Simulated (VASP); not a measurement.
# Mn (Pm-3m) in VASP: further runs

Runs on Mn. Level: PBE. Tasks: electric field gradients.

All numbers are computed with VASP 6.6.1; they aren't measurements. Logs are shortened: lines on timing, memory, paths and dates and some standing lists are left out, and cuts for length are marked.

## 1. The cell of the first run

The structure is cubic, space group Pm-3m (No. 221). The conventional cell has a = 2.303 Å, b = 2.303 Å, c = 2.303 Å, α = 90.00°, β = 90.00°, γ = 90.00°. Within 3.0 Å of Mn (site symmetry m-3m) lie 6 Mn at 2.30 Å.

## 2. Electric field gradients, PBE, collinear spin, ferromagnetic start (volume scaled by 1.02)

The input, INCAR:

```
PREC = Accurate ; ENCUT = 520
EDIFF = 1E-8 ; ISMEAR = -1
SIGMA = 0.05 ; LREAL = F
LASPH = T ; NELM = 150
ALGO = Normal ; ISIF = 2
LWAVE = F ; LCHARG = F
ISPIN = 2 ; MAGMOM = 4
LORBIT = 11 ; LMAXMIX = 4
GGA = PE ; LEFG = T
NBANDS = 16
```

The input, KPOINTS:

```
Automatic mesh
0
Gamma
  14 14 14
```

The input, POSCAR:

```
Mn
1.0
    2.3028333262      0.0000000000      0.0000000000
    0.0000000000      2.3028333262      0.0000000000
    0.0000000000      0.0000000000      2.3028333262
Mn
1
Direct
    0.0000000000      0.0000000000      0.0000000000
```

Potentials or basis: VASP PAW PBE potentials, release 64 (Mn_pv).

On the command line:

```sh
$ cat potpaw_PBE.64/Mn_pv/POTCAR > POTCAR
$ mpirun -np 1 vasp_std > vasp.out
```

OUTCAR:

```text
PREC = Accurate
   ENCUT = 520
   EDIFF = 1E-8
   ISMEAR = -1
   LREAL = F
   LASPH = T
   NELM = 150
   ISIF = 2
   ISPIN = 2
   LORBIT = 11
   GGA = PE

 ion  position               nearest neighbor table
   1  0.000  0.000  0.000-

  LATTYP: Found a simple cubic cell.
 ALAT       =     2.3028333262

  Lattice vectors:

 A1 = (   2.3028333262,   0.0000000000,   0.0000000000)
 A2 = (   0.0000000000,   2.3028333262,   0.0000000000)
 A3 = (   0.0000000000,   0.0000000000,   2.3028333262)

Analysis of symmetry for initial positions (statically):
=====================================================================
 Subroutine PRICEL returns:
 Original cell was already a primitive cell.

 Routine SETGRP: Setting up the symmetry group for a
 simple cubic supercell.

 Subroutine GETGRP returns: Found 48 space group operations
[... 9 lines left out ...]

 Routine SETGRP: Setting up the symmetry group for a
 simple cubic supercell.

 Subroutine GETGRP returns: Found 48 space group operations
 (whereof 48 operations were pure point group operations)
 out of a pool of 48 trial point group operations.

The dynamic configuration has the point symmetry O_h .

Analysis of structural, dynamic, and magnetic symmetry:
=====================================================================
 Subroutine PRICEL returns:
 Original cell was already a primitive cell.

 Routine SETGRP: Setting up the symmetry group for a
 simple cubic supercell.

 Subroutine GETGRP returns: Found 48 space group operations
 (whereof 48 operations were pure point group operations)
 out of a pool of 48 trial point group operations.

The overall configuration has the point symmetry O_h .

 Subroutine INISYM returns: Found 48 space group operations
[... 5 lines left out ...]
                                     Primitive cell

  volume of cell :      12.2120

  direct lattice vectors                    reciprocal lattice vectors
     2.302833326  0.000000000  0.000000000     0.434247667  0.000000000  0.000000000
     0.000000000  2.302833326  0.000000000     0.000000000  0.434247667  0.000000000
     0.000000000  0.000000000  2.302833326     0.000000000  0.000000000  0.434247667

  length of vectors
     2.302833326  2.302833326  2.302833326     0.434247667  0.434247667  0.434247667

  position of ions in fractional coordinates (direct lattice)
     0.000000000  0.000000000  0.000000000

  ion indices of the primitive-cell ions
   primitive index   ion index
                 1           1

----------------------------------------------------------------------------------------

 KPOINTS: Automatic mesh

Automatic generation of k-mesh.
 Grid dimensions read from file:
 generate k-points for:   14   14   14

 Generating k-lattice:

  Cartesian coordinates                     Fractional coordinates (reciprocal lattice)
     0.031017691  0.000000000  0.000000000     0.071428571  0.000000000  0.000000000
     0.000000000  0.031017691  0.000000000     0.000000000  0.071428571  0.000000000
     0.000000000  0.000000000  0.031017691     0.000000000  0.000000000  0.071428571

  Length of vectors
     0.031017691  0.031017691  0.031017691

  Shift w.r.t. Gamma in fractional coordinates (k-lattice)
     0.000000000  0.000000000  0.000000000

 Subroutine IBZKPT returns following result:
 ===========================================

 Found    120 irreducible k-points:

 Following reciprocal coordinates:
            Coordinates               Weight
  0.000000  0.000000  0.000000      1.000000
  0.071429  0.000000  0.000000      6.000000
  0.142857  0.000000  0.000000      6.000000
  0.214286  0.000000  0.000000      6.000000
  0.285714  0.000000  0.000000      6.000000
  0.357143  0.000000  0.000000      6.000000
[... 16 lines left out ...]
  0.285714  0.214286  0.000000     24.000000
  0.357143  0.214286  0.000000     24.000000
 [... further k-points ...]
   k-points           NKPTS =    120   k-points in BZ     NKDIM =    120   number of bands    NBANDS=     16
   number of dos      NEDOS =    301   number of ions     NIONS =      1
   total plane-waves  NPLWV =   5832
   dimension x,y,z NGX =    18 NGY =   18 NGZ =   18
   dimension x,y,z NGXF=    36 NGYF=   36 NGZF=   36
   ions per type =               1
   NGX,Y,Z   is equivalent  to a cutoff of  12.99, 12.99, 12.99 a.u.
   NGXF,Y,Z  is equivalent  to a cutoff of  25.99, 25.99, 25.99 a.u.
 SYSTEM =  unknown system
   PREC   = accura    normal or accurate (medium, high low for compatibility)
   ISTART =      0    job   : 0-new  1-cont  2-samecut
   ICHARG =      2    charge: 1-file 2-atom 10-const
   ISPIN  =      2    spin polarized calculation?
   LNONCOLLINEAR =      F non collinear calculations
   LSORBIT =      F    spin-orbit coupling
   LASPH  =      T    aspherical Exc in radial PAW
   ENCUT  =  520.0 eV  38.22 Ry    6.18 a.u.   4.28  4.28  4.28*2*pi/ulx,y,z
   NELM   =    150;   NELMIN=  2; NELMDL= -5     # of ELM steps
   EDIFF  = 0.1E-07   stopping-criterion for ELM
   LREAL  =      F    real-space projection
   EDIFFG = 0.1E-06   stopping-criterion for IOM
   NSW    =      0    number of steps for IOM
   IBRION =     -1    ionic relax: 0-MD 1-quasi-New 2-CG
   NFREE  =      0    steps in history (QN), initial steepest desc. (CG)
   ISIF   =      2    stress and relaxation
   ISYM   =      2    0-nonsym 1-usesym 2-fastsym
   POTIM  = 0.5000    time-step for ionic-motion
   TEBEG  =    0.0;   TEEND  =   0.0 temperature during run
   PSTRESS=    0.0 pullay stress
   NELECT =      13.0000    total number of electrons
   NUPDOWN=      -1.0000    fix difference up-down
   EMIN   =  10.00;   EMAX   =-10.00  energy-range for DOS
   EFERMI =   0.00;   METHOD = LEGACY
   ISMEAR =    -1;   SIGMA  =   0.05  broadening in eV -4-tet -1-fermi 0-gaus
   EFERMI_NEDOS =   21; number of points for ismear=-14 and -15
   IALGO  =     38    algorithm
   IMIX   =      4    mixing-type and parameters
     AMIX     =   0.40;   BMIX     =  1.00
     AMIX_MAG =   1.60;   BMIX_MAG =  1.00
  volume/ion in A,a.u.               =      12.21        82.41
  Fermi-wavevector in a.u.,A,eV,Ry     =   1.671578  3.158825 38.017054  2.794175
  Thomas-Fermi vector in A             =   2.756876
   LORBIT       =     11    0 simple, 1 ext, 2 COOP (PROOUT), +10 PAW based schemes
   GGA     = PE    functional components
   LHFCALC =     F    Hartree Fock is set to
   AEXX    =    0.0000 exact exchange contribution
   IVDW    =     0    specifies the selected vdW correction
   LEPSILON=     F    determine dielectric tensor
   LRPA    =     F    only Hartree local field effects (RPA)
 spin polarized calculation
  energy-cutoff  :      520.00
  volume of cell :       12.21
 maximum number of plane-waves:       341
 NGX is ok and might be reduce to    18
   NGX =  9   NGY =  9   NGZ =  9

 number of electron      13.0000001 magnetization       0.5101922

 Free energy of the ion-electron system (eV)
  ---------------------------------------------------
  ext. energy  EPLUGINS =         0.00000000
  ---------------------------------------------------
  free energy    TOTEN  =        -8.06916856 eV

  energy without entropy =       -8.05828512  energy(sigma->0) =       -8.06372684

 E-fermi :   9.1111     XC(G=0): -13.1372

 val. band max:        9.1096617765   @ k =   0.2857   0.2857   0.1429
 cond. band min:       9.1247879489   @ k =   0.2857   0.2143   0.0000
 fundamental gap:      0.0151261724
 Fermi energy:         9.1110804379

 spin component 1

 k-point     1 :       0.0000    0.0000    0.0000
  band No.  band energies     occupation
      1     -38.8759      1.00000
      2     -38.8759      1.00000
      3     -38.8759      1.00000
      4       1.2160      1.00000
      5       5.4630      1.00000
      6       5.4630      1.00000
[... 8 lines left out ...]
     15      37.6440      0.00000
     16      41.1146      0.00000
[... 419 lines left out ...]
 k-point    24 :       0.3571    0.2143    0.0000
  band No.  band energies     occupation
      1     -39.4869      1.00000
      2     -39.1210      1.00000
      3     -38.7927      1.00000
      4       5.0548      1.00000
      5       6.3331      1.00000
      6       7.6205      1.00000
[... 8 lines left out ...]
     15      40.4245      0.00000
     16      42.6441      0.00000

 [... further k-points ...]

 spin component 2

 k-point     1 :       0.0000    0.0000    0.0000
  band No.  band energies     occupation
      1     -38.3021      1.00000
      2     -38.3021      1.00000
      3     -38.3021      1.00000
      4       1.2880      1.00000
      5       5.7077      1.00000
      6       5.7077      1.00000
[... 8 lines left out ...]
     15      37.7035      0.00000
     16      41.8091      0.00000
[... 419 lines left out ...]
 k-point    24 :       0.3571    0.2143    0.0000
  band No.  band energies     occupation
      1     -38.9258      1.00000
      2     -38.5526      1.00000
      3     -38.2177      1.00000
      4       5.2453      1.00000
      5       6.6315      1.00000
      6       7.9053      1.00000
[... 8 lines left out ...]
     15      41.2239      0.00000
     16      42.7293      0.00000

 [... further k-points ...]
[... 5 lines left out ...]
  --------------------------------------------------------------------------------------
  -------------------------------------------------------------------------------------
  Total       -0.2751770     -0.2751770     -0.2751770      0.0000000     -0.0000000      0.0000000
  in kB      -36.1023223    -36.1023223    -36.1023223      0.0000000     -0.0000000      0.0000000
  external PRESSURE =     -36.1023223 kB  Pullay stress =       0.0000000 kB

 VOLUME and BASIS-vectors are now :
 -----------------------------------------------------------------------------
  energy-cutoff  :      520.00
  volume of cell :       12.21
      direct lattice vectors                 reciprocal lattice vectors
     2.302833326  0.000000000  0.000000000     0.434247667  0.000000000  0.000000000
     0.000000000  2.302833326  0.000000000     0.000000000  0.434247667  0.000000000
     0.000000000  0.000000000  2.302833326     0.000000000  0.000000000  0.434247667

 POSITION                                       TOTAL-FORCE (eV/Angst)
 -----------------------------------------------------------------------------------
      0.00000      0.00000      0.00000         0.000000      0.000000      0.000000
 -----------------------------------------------------------------------------------
    total drift:                                0.000000      0.000000      0.000000

  FREE ENERGIE OF THE ION-ELECTRON SYSTEM (eV)
  ---------------------------------------------------
  free  energy   TOTEN  =        -8.0691685569 eV

  energy  without entropy=       -8.0582851164  energy(sigma->0) =       -8.06372684

 Electric field gradients (V/A^2)
---------------------------------------------------------------------
 ion       V_xx      V_yy      V_zz      V_xy      V_xz      V_yz
---------------------------------------------------------------------
   1       0.000     0.000    -0.000    -0.000     0.000     0.000
---------------------------------------------------------------------

 Electric field gradients after diagonalization (V/A^2)
 (convention: |V_zz| > |V_xx| > |V_yy|)
----------------------------------------------------------------------
 ion       V_xx      V_yy      V_zz     asymmetry (V_yy - V_xx)/ V_zz
----------------------------------------------------------------------
   1       0.000     0.000    -0.000       0.740
----------------------------------------------------------------------

           NMR quadrupolar parameters

 Cq : quadrupolar parameter    Cq=e*Q*V_zz/h
 eta: asymmetry parameters     (V_yy - V_xx)/ V_zz
 Q  : nuclear electric quadrupole moment in mb (millibarn)
----------------------------------------------------------------------
 ion       Cq(MHz)       eta       Q (mb)
----------------------------------------------------------------------
   1      -0.000       0.740       1.000
----------------------------------------------------------------------

 total charge

# of ion       s       p       d       tot
------------------------------------------
    1        0.415   6.299   5.242  11.957

 magnetization (x)

# of ion       s       p       d       tot
------------------------------------------
    1       -0.002  -0.006   0.518   0.510
```

It took 24 s on 1 thread of Intel Xeon 6975P-C (Granite Rapids), shared host; peak memory 0.14 GiB.

Results:

| Quantity | Value |
| --- | --- |
| Free energy | -8.0692 eV |
| Pressure | -3.6 GPa |
| Net moment | 0.51 μB per cell |
| Site moments | Mn +0.51 μB |
| Valence electrons inside the program's atomic spheres | Mn 11.96 |

Caveat: without QUAD_EFG the Cq values of the log hold for a quadrupole moment of 1 mb, not for the nuclei; the moment fell far below its start of 4 μB, so a state of higher moment may lie lower in energy.

## 3. Electric field gradients, PBE, collinear spin, ferromagnetic start (volume scaled by 1.06)

The input, INCAR:

```
PREC     = Accurate       # precision mode
ENCUT    = 520            # plane-wave cutoff, eV
EDIFF    = 1E-8           # SCF threshold, eV
ISMEAR   = -1             # smearing method
SIGMA    = 0.05           # smearing width, eV
LREAL    = F              # projectors in reciprocal space
LASPH    = T              # aspherical terms in the spheres
NELM     = 150            # most SCF steps
ALGO     = Normal         # electronic algorithm
ISIF     = 2              # what is computed and relaxed
LWAVE    = F              # write WAVECAR
LCHARG   = F              # write CHGCAR
ISPIN    = 2              # spin polarisation
MAGMOM   = 4              # initial moments
LORBIT   = 11             # projections on sites
LMAXMIX  = 4              # l up to which the mixer works
GGA      = PE             # functional
LEFG     = T            
NBANDS   = 16             # bands
```

KPOINTS is that of step 2.

The input, POSCAR:

```
Mn
1.0
    2.3325505822      0.0000000000      0.0000000000
    0.0000000000      2.3325505822      0.0000000000
    0.0000000000      0.0000000000      2.3325505822
Mn
1
Direct
    0.0000000000      0.0000000000      0.0000000000
```

Potentials or basis: VASP PAW PBE potentials, release 64 (Mn_pv).

On the command line:

```sh
$ cat potpaw_PBE.64/Mn_pv/POTCAR > POTCAR
$ mpirun -np 1 vasp_std > vasp.out
```

OUTCAR:

```text
PREC = Accurate
   ENCUT = 520
   EDIFF = 1E-8
   ISMEAR = -1
   LREAL = F
   LASPH = T
   NELM = 150
   ISIF = 2
   ISPIN = 2
   LORBIT = 11
   GGA = PE

 ion  position               nearest neighbor table
   1  0.000  0.000  0.000-

  LATTYP: Found a simple cubic cell.
 ALAT       =     2.3325505822

  Lattice vectors:

 A1 = (   2.3325505822,   0.0000000000,   0.0000000000)
 A2 = (   0.0000000000,   2.3325505822,   0.0000000000)
 A3 = (   0.0000000000,   0.0000000000,   2.3325505822)

Analysis of symmetry for initial positions (statically):
=====================================================================
 Subroutine PRICEL returns:
 Original cell was already a primitive cell.

 Routine SETGRP: Setting up the symmetry group for a
 simple cubic supercell.

 Subroutine GETGRP returns: Found 48 space group operations
[... 9 lines left out ...]

[... 1109 lines left out ...]
     2.332550582  0.000000000  0.000000000     0.428715247  0.000000000  0.000000000
     0.000000000  2.332550582  0.000000000     0.000000000  0.428715247  0.000000000
     0.000000000  0.000000000  2.332550582     0.000000000  0.000000000  0.428715247

 POSITION                                       TOTAL-FORCE (eV/Angst)
 -----------------------------------------------------------------------------------
      0.00000      0.00000      0.00000         0.000000      0.000000      0.000000
 -----------------------------------------------------------------------------------
    total drift:                                0.000000      0.000000      0.000000

  FREE ENERGIE OF THE ION-ELECTRON SYSTEM (eV)
  ---------------------------------------------------
  free  energy   TOTEN  =        -8.0485562651 eV

  energy  without entropy=       -8.0377487285  energy(sigma->0) =       -8.04315250

 Electric field gradients (V/A^2)
---------------------------------------------------------------------
 ion       V_xx      V_yy      V_zz      V_xy      V_xz      V_yz
---------------------------------------------------------------------
   1      -0.000    -0.000     0.000     0.000    -0.000     0.000
---------------------------------------------------------------------

 Electric field gradients after diagonalization (V/A^2)
 (convention: |V_zz| > |V_xx| > |V_yy|)
----------------------------------------------------------------------
 ion       V_xx      V_yy      V_zz     asymmetry (V_yy - V_xx)/ V_zz
----------------------------------------------------------------------
   1      -0.000    -0.000     0.000       0.546
----------------------------------------------------------------------

           NMR quadrupolar parameters

 Cq : quadrupolar parameter    Cq=e*Q*V_zz/h
 eta: asymmetry parameters     (V_yy - V_xx)/ V_zz
 Q  : nuclear electric quadrupole moment in mb (millibarn)
----------------------------------------------------------------------
 ion       Cq(MHz)       eta       Q (mb)
----------------------------------------------------------------------
   1       0.000       0.546       1.000
----------------------------------------------------------------------

 total charge

# of ion       s       p       d       tot
------------------------------------------
    1        0.404   6.281   5.208  11.893

 magnetization (x)

# of ion       s       p       d       tot
------------------------------------------
    1       -0.002  -0.008   0.585   0.575
```

stdout:

```text
POSCAR found type information on POSCAR Mn
 POSCAR found :  1 types and       1 ions
 scaLAPACK will be used
 LDA part: xc-table for (Slater+PW92), standard interpolation
 POSCAR, INCAR and KPOINTS ok, starting setup
 FFT: planning ... GRIDC
 FFT: planning ... GRID_SOFT
 FFT: planning ... GRID
 WAVECAR not read
 entering main loop
ion   1
```

Wall time 25 s (1 thread of Intel Xeon 6975P-C (Granite Rapids), shared host); peak memory 0.15 GiB.

Results:

* Free energy: -8.0486 eV
* Pressure: -10.1 GPa
* Net moment: 0.57 μB per cell
* Site moments: Mn +0.57 μB
* Valence electrons inside the program's atomic spheres: Mn 11.89

Caveat: without QUAD_EFG the Cq values of the log hold for a quadrupole moment of 1 mb, not for the nuclei; the moment fell far below its start of 4 μB, so a state of higher moment may lie lower in energy.

(Continued in part 2 of 2.)
